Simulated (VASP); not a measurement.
# ScAl3 (Pm-3m) in VASP: single point with PBE

Aim: the single point of ScAl3 with PBE.

Everything below comes from runs of VASP 6.6.1. Logs are shortened: lines on timing, memory, paths and dates and some standing lists are left out, and cuts for length are marked.

**1. The cell of the first run**

The structure is cubic, space group Pm-3m (No. 221). Conventional cell: a = 4.105 Å, b = 4.105 Å, c = 4.105 Å, α = 90.00°, β = 90.00°, γ = 90.00°. Within 3.8 Å of Al (site symmetry 4/mmm) lie 8 Al at 2.90 Å and 4 Sc at 2.90 Å. Sc (site symmetry m-3m) has 12 Al at 2.90 Å within 3.8 Å.

**2. Single point, PBE**

The input, INCAR:

```
SYSTEM = ScAl3
  PREC = Accurate
  ENCUT = 500
  EDIFF = 1E-6
  ISMEAR = 0
  SIGMA = 0.1
  LREAL = .FALSE.
  LASPH = .TRUE.
  NELM = 120
  ALGO = Normal
  ISIF = 2
  LWAVE = .FALSE.
  LCHARG = .TRUE.
  GGA = PE
  LELF = .TRUE.
  LVHAR = .TRUE.
  NBANDS = 18
  GGA_COMPAT = .FALSE.
```

The input, KPOINTS:

```
regular mesh
0
G
  10 10 10
  0 0 0
```

The input, POSCAR:

```
ScAl3
1.0
    4.1050706403      0.0000000000      0.0000000000
    0.0000000000      4.1050706403      0.0000000000
    0.0000000000      0.0000000000      4.1050706403
Al Sc
3 1
Direct
    0.0000000000      0.5000000000      0.5000000000
    0.5000000000      0.0000000000      0.5000000000
    0.5000000000      0.5000000000      0.0000000000
    0.0000000000      0.0000000000      0.0000000000
```

Potentials or basis: VASP PAW PBE potentials, release 64 (Al, Sc_sv).

Run with:

```console
> cat potpaw_PBE.64/Al/POTCAR potpaw_PBE.64/Sc_sv/POTCAR > POTCAR
> mpirun -np 1 vasp_std > vasp.out
```

OUTCAR:

```text
SYSTEM = ScAl3
   PREC = Accurate
   ENCUT = 500
   EDIFF = 1E-6
   ISMEAR = 0
   LREAL = .FALSE.
   LASPH = .TRUE.
   NELM = 120
   ISIF = 2
   GGA = PE

 ion  position               nearest neighbor table
   1  0.000  0.500  0.500-   2 2.90   3 2.90   4 2.90   3 2.90   4 2.90   2 2.90   4 2.90   4 2.90
                             2 2.90   3 2.90   3 2.90   2 2.90
   2  0.500  0.000  0.500-   1 2.90   3 2.90   4 2.90   3 2.90   4 2.90   1 2.90   3 2.90   3 2.90
                             1 2.90   4 2.90   4 2.90   1 2.90
   3  0.500  0.500  0.000-   1 2.90   2 2.90   4 2.90   1 2.90   2 2.90   2 2.90   4 2.90   2 2.90
                             1 2.90   4 2.90   1 2.90   4 2.90
   4  0.000  0.000  0.000-   1 2.90   2 2.90   3 2.90   1 2.90   2 2.90   1 2.90   3 2.90   1 2.90
                             2 2.90   3 2.90   2 2.90   3 2.90

  LATTYP: Found a simple cubic cell.
 ALAT       =     4.1050706403

  Lattice vectors:

 A1 = (   4.1050706403,   0.0000000000,   0.0000000000)
 A2 = (   0.0000000000,   4.1050706403,   0.0000000000)
 A3 = (   0.0000000000,   0.0000000000,   4.1050706403)

Analysis of symmetry for initial positions (statically):
=====================================================================
 Subroutine PRICEL returns:
 Original cell was already a primitive cell.

 Routine SETGRP: Setting up the symmetry group for a
 simple cubic supercell.

 Subroutine GETGRP returns: Found 48 space group operations
 (whereof 48 operations were pure point group operations)
 out of a pool of 48 trial point group operations.

The static configuration has the point symmetry O_h .

Analysis of symmetry for dynamics (positions and initial velocities):
=====================================================================
 Subroutine PRICEL returns:
 Original cell was already a primitive cell.

 Routine SETGRP: Setting up the symmetry group for a
 simple cubic supercell.

 Subroutine GETGRP returns: Found 48 space group operations
 (whereof 48 operations were pure point group operations)
 out of a pool of 48 trial point group operations.

The dynamic configuration has the point symmetry O_h .

 Subroutine INISYM returns: Found 48 space group operations
 (whereof 48 operations are pure point group operations),
 and found     1 'primitive' translations

----------------------------------------------------------------------------------------

                                     Primitive cell

  volume of cell :      69.1770

  direct lattice vectors                    reciprocal lattice vectors
     4.105070640  0.000000000  0.000000000     0.243601167  0.000000000  0.000000000
     0.000000000  4.105070640  0.000000000     0.000000000  0.243601167  0.000000000
     0.000000000  0.000000000  4.105070640     0.000000000  0.000000000  0.243601167

  length of vectors
     4.105070640  4.105070640  4.105070640     0.243601167  0.243601167  0.243601167

  position of ions in fractional coordinates (direct lattice)
     0.000000000  0.500000000  0.500000000
     0.500000000  0.000000000  0.500000000
     0.500000000  0.500000000  0.000000000
     0.000000000  0.000000000  0.000000000

  ion indices of the primitive-cell ions
   primitive index   ion index
                 1           1
                 2           2
                 3           3
                 4           4

----------------------------------------------------------------------------------------

 KPOINTS: regular mesh

Automatic generation of k-mesh.
 Grid dimensions read from file:
 generate k-points for:   10   10   10

 Generating k-lattice:

  Cartesian coordinates                     Fractional coordinates (reciprocal lattice)
     0.024360117  0.000000000  0.000000000     0.100000000  0.000000000  0.000000000
     0.000000000  0.024360117  0.000000000     0.000000000  0.100000000  0.000000000
     0.000000000  0.000000000  0.024360117     0.000000000  0.000000000  0.100000000

  Length of vectors
     0.024360117  0.024360117  0.024360117

  Shift w.r.t. Gamma in fractional coordinates (k-lattice)
     0.000000000  0.000000000  0.000000000

 Subroutine IBZKPT returns following result:
 ===========================================

 Found     56 irreducible k-points:

 Following reciprocal coordinates:
            Coordinates               Weight
  0.000000  0.000000  0.000000      1.000000
  0.100000  0.000000  0.000000      6.000000
  0.200000  0.000000  0.000000      6.000000
  0.300000  0.000000  0.000000      6.000000
  0.400000  0.000000  0.000000      6.000000
  0.500000  0.000000  0.000000      3.000000
[... 16 lines left out ...]
  0.200000  0.100000  0.100000     24.000000
  0.300000  0.100000  0.100000     24.000000
 [... further k-points ...]
   k-points           NKPTS =     56   k-points in BZ     NKDIM =     56   number of bands    NBANDS=     18
   number of dos      NEDOS =    301   number of ions     NIONS =      4
   total plane-waves  NPLWV =  27000
   dimension x,y,z NGX =    30 NGY =   30 NGZ =   30
   dimension x,y,z NGXF=    60 NGYF=   60 NGZF=   60
   ions per type =               3   1
   NGX,Y,Z   is equivalent  to a cutoff of  12.15, 12.15, 12.15 a.u.
   NGXF,Y,Z  is equivalent  to a cutoff of  24.30, 24.30, 24.30 a.u.
 SYSTEM =  ScAl3
   PREC   = accura    normal or accurate (medium, high low for compatibility)
   ISTART =      0    job   : 0-new  1-cont  2-samecut
   ICHARG =      2    charge: 1-file 2-atom 10-const
   ISPIN  =      1    spin polarized calculation?
   LNONCOLLINEAR =      F non collinear calculations
   LSORBIT =      F    spin-orbit coupling
   LASPH  =      T    aspherical Exc in radial PAW
   ENCUT  =  500.0 eV  36.75 Ry    6.06 a.u.   7.48  7.48  7.48*2*pi/ulx,y,z
   NELM   =    120;   NELMIN=  2; NELMDL= -5     # of ELM steps
   EDIFF  = 0.1E-05   stopping-criterion for ELM
   LREAL  =      F    real-space projection
   EDIFFG = 0.1E-04   stopping-criterion for IOM
   NSW    =      0    number of steps for IOM
   IBRION =     -1    ionic relax: 0-MD 1-quasi-New 2-CG
   NFREE  =      0    steps in history (QN), initial steepest desc. (CG)
   ISIF   =      2    stress and relaxation
   ISYM   =      2    0-nonsym 1-usesym 2-fastsym
   POTIM  = 0.5000    time-step for ionic-motion
   TEBEG  =    0.0;   TEEND  =   0.0 temperature during run
   PSTRESS=    0.0 pullay stress
   NELECT =      20.0000    total number of electrons
   NUPDOWN=      -1.0000    fix difference up-down
   EMIN   =  10.00;   EMAX   =-10.00  energy-range for DOS
   EFERMI =   0.00;   METHOD = LEGACY
   ISMEAR =     0;   SIGMA  =   0.10  broadening in eV -4-tet -1-fermi 0-gaus
   EFERMI_NEDOS =   21; number of points for ismear=-14 and -15
   IALGO  =     38    algorithm
   IMIX   =      4    mixing-type and parameters
     AMIX     =   0.40;   BMIX     =  1.00
     AMIX_MAG =   1.60;   BMIX_MAG =  1.00
  volume/ion in A,a.u.               =      17.29       116.71
  Fermi-wavevector in a.u.,A,eV,Ry     =   1.082507  2.045642 15.943609  1.171822
  Thomas-Fermi vector in A             =   2.218551
   LORBIT       =      0    0 simple, 1 ext, 2 COOP (PROOUT), +10 PAW based schemes
   GGA     = PE    functional components
   LHFCALC =     F    Hartree Fock is set to
   AEXX    =    0.0000 exact exchange contribution
   IVDW    =     0    specifies the selected vdW correction
   LEPSILON=     F    determine dielectric tensor
   LRPA    =     F    only Hartree local field effects (RPA)
 non-spin polarized calculation
 Gauss-broadening in eV      SIGMA  =   0.10
  energy-cutoff  :      500.00
  volume of cell :       69.18
 maximum number of plane-waves:      1791
 NGX is ok and might be reduce to    30

 number of electron      19.9999995 magnetization

 Free energy of the ion-electron system (eV)
  ---------------------------------------------------
  ext. energy  EPLUGINS =         0.00000000
  ---------------------------------------------------
  free energy    TOTEN  =       -19.30039819 eV

  energy without entropy =      -19.29413772  energy(sigma->0) =      -19.29726795

 E-fermi :   7.1761     XC(G=0): -10.3678

 val. band max:        7.1203087075   @ k =   0.5000   0.1000   0.1000
 cond. band min:       7.1935206562   @ k =   0.3000   0.0000   0.0000
 fundamental gap:      0.0732119487
 Fermi energy:         7.1761329938

 k-point     1 :       0.0000    0.0000    0.0000
  band No.  band energies     occupation
      1     -41.8537      2.00000
      2     -20.5522      2.00000
      3     -20.5522      2.00000
      4     -20.5522      2.00000
      5      -2.8055      2.00000
      6       4.5545      2.00000
[... 10 lines left out ...]
     17      12.3975      0.00000
     18      12.3975      0.00000

 k-point     2 :       0.1000    0.0000    0.0000
  band No.  band energies     occupation
      1     -41.8535      2.00000
      2     -20.5551      2.00000
      3     -20.5520      2.00000
      4     -20.5520      2.00000
      5      -2.7142      2.00000
      6       3.7772      2.00000
[... 10 lines left out ...]
     17      12.4684      0.00000
     18      12.4684      0.00000

 k-point     3 :       0.2000    0.0000    0.0000
  band No.  band energies     occupation
      1     -41.8532      2.00000
      2     -20.5627      2.00000
      3     -20.5514      2.00000
      4     -20.5514      2.00000
      5      -2.4430      2.00000
      6       2.6279      2.00000
[... 10 lines left out ...]
     17      12.3300      0.00000
     18      12.3940      0.00000

 k-point     4 :       0.3000    0.0000    0.0000
  band No.  band energies     occupation
      1     -41.8529      2.00000
      2     -20.5721      2.00000
      3     -20.5506      2.00000
      4     -20.5506      2.00000
      5      -2.0018      2.00000
      6       1.4974      2.00000
[... 10 lines left out ...]
     17      11.7855      0.00000
     18      12.9110      0.00000

 k-point     5 :       0.4000    0.0000    0.0000
  band No.  band energies     occupation
      1     -41.8526      2.00000
      2     -20.5797      2.00000
      3     -20.5500      2.00000
      4     -20.5500      2.00000
      5      -1.4199      2.00000
      6       0.4864      2.00000
[... 10 lines left out ...]
     17      11.3153      0.00000
     18      12.3853      0.00000

 k-point     6 :       0.5000    0.0000    0.0000
  band No.  band energies     occupation
      1     -41.8524      2.00000
      2     -20.5826      2.00000
      3     -20.5498      2.00000
      4     -20.5498      2.00000
      5      -0.9534      2.00000
      6      -0.1252      2.00000
[... 10 lines left out ...]
     17      11.1385      0.00000
     18      12.2635      0.00000

 k-point     7 :       0.1000    0.1000    0.0000
  band No.  band energies     occupation
      1     -41.8534      2.00000
      2     -20.5550      2.00000
      3     -20.5547      2.00000
      4     -20.5517      2.00000
      5      -2.6234      2.00000
      6       3.6998      2.00000
[... 10 lines left out ...]
     17      12.5685      0.00000
     18      12.8762      0.00000

 k-point     8 :       0.2000    0.1000    0.0000
  band No.  band energies     occupation
      1     -41.8531      2.00000
      2     -20.5624      2.00000
      3     -20.5542      2.00000
      4     -20.5511      2.00000
      5      -2.3539      2.00000
      6       2.6934      2.00000
[... 10 lines left out ...]
     17      12.3610      0.00000
     18      12.5559      0.00000
[... 229 lines left out ...]
     17      11.4977      0.00000
     18      12.8898      0.00000

 k-point    20 :       0.5000    0.4000    0.0000
  band No.  band energies     occupation
      1     -41.8514      2.00000
      2     -20.5788      2.00000
      3     -20.5757      2.00000
      4     -20.5477      2.00000
      5       0.1435      2.00000
      6       1.1963      2.00000
[... 10 lines left out ...]
     17      11.8345      0.00000
     18      12.6100      0.00000

 k-point    21 :       0.5000    0.5000    0.0000
  band No.  band energies     occupation
      1     -41.8513      2.00000
      2     -20.5784      2.00000
      3     -20.5784      2.00000
      4     -20.5474      2.00000
      5       0.4556      2.00000
      6       1.5440      2.00000
[... 10 lines left out ...]
     17      12.3734      0.00000
     18      12.4723      0.00000

 k-point    22 :       0.1000    0.1000    0.1000
  band No.  band energies     occupation
      1     -41.8533      2.00000
      2     -20.5549      2.00000
      3     -20.5544      2.00000
      4     -20.5544      2.00000
      5      -2.5332      2.00000
      6       3.7618      2.00000
[... 10 lines left out ...]
     17      12.6248      0.00000
     18      12.7040      0.00000

 k-point    23 :       0.2000    0.1000    0.1000
  band No.  band energies     occupation
      1     -41.8530      2.00000
      2     -20.5622      2.00000
      3     -20.5541      2.00000
      4     -20.5538      2.00000
      5      -2.2652      2.00000
      6       2.7576      2.00000
[... 10 lines left out ...]
     17      12.1043      0.00000
     18      12.4846      0.00000

 k-point    24 :       0.3000    0.1000    0.1000
  band No.  band energies     occupation
      1     -41.8526      2.00000
      2     -20.5714      2.00000
      3     -20.5533      2.00000
      4     -20.5530      2.00000
      5      -1.8297      2.00000
      6       1.6493      2.00000
[... 10 lines left out ...]
     17      11.9181      0.00000
     18      12.6837      0.00000

 [... further k-points ...]
[... 5 lines left out ...]
  --------------------------------------------------------------------------------------
  -------------------------------------------------------------------------------------
  Total        0.0071386      0.0071386      0.0071386     -0.0000000     -0.0000000      0.0000000
  in kB        0.1653333      0.1653333      0.1653333     -0.0000000     -0.0000000      0.0000000
  external PRESSURE =       0.1653333 kB  Pullay stress =       0.0000000 kB

 VOLUME and BASIS-vectors are now :
 -----------------------------------------------------------------------------
  energy-cutoff  :      500.00
  volume of cell :       69.18
      direct lattice vectors                 reciprocal lattice vectors
     4.105070640  0.000000000  0.000000000     0.243601167  0.000000000  0.000000000
     0.000000000  4.105070640  0.000000000     0.000000000  0.243601167  0.000000000
     0.000000000  0.000000000  4.105070640     0.000000000  0.000000000  0.243601167

 POSITION                                       TOTAL-FORCE (eV/Angst)
 -----------------------------------------------------------------------------------
      0.00000      2.05254      2.05254         0.000000      0.000000      0.000000
      2.05254      0.00000      2.05254         0.000000      0.000000      0.000000
      2.05254      2.05254      0.00000         0.000000      0.000000      0.000000
      0.00000      0.00000      0.00000         0.000000      0.000000      0.000000
 -----------------------------------------------------------------------------------
    total drift:                                0.000000     -0.000000      0.000000

  FREE ENERGIE OF THE ION-ELECTRON SYSTEM (eV)
  ---------------------------------------------------
  free  energy   TOTEN  =       -19.3003981851 eV

  energy  without entropy=      -19.2941377160  energy(sigma->0) =      -19.29726795
```

Wall time 60 s (1 thread of Intel Xeon 8481C, shared host); peak memory 0.21 GiB.

What came out:

| Quantity | Value |
| --- | --- |
| Free energy | -19.3004 eV |
| Pressure | 0.0 GPa |
| Band gap on the k mesh | zero (bands 10 and 11 overlap by 3.74 eV) |

The gap in the log of VASP goes by the Fermi energy; the results here count the filled bands.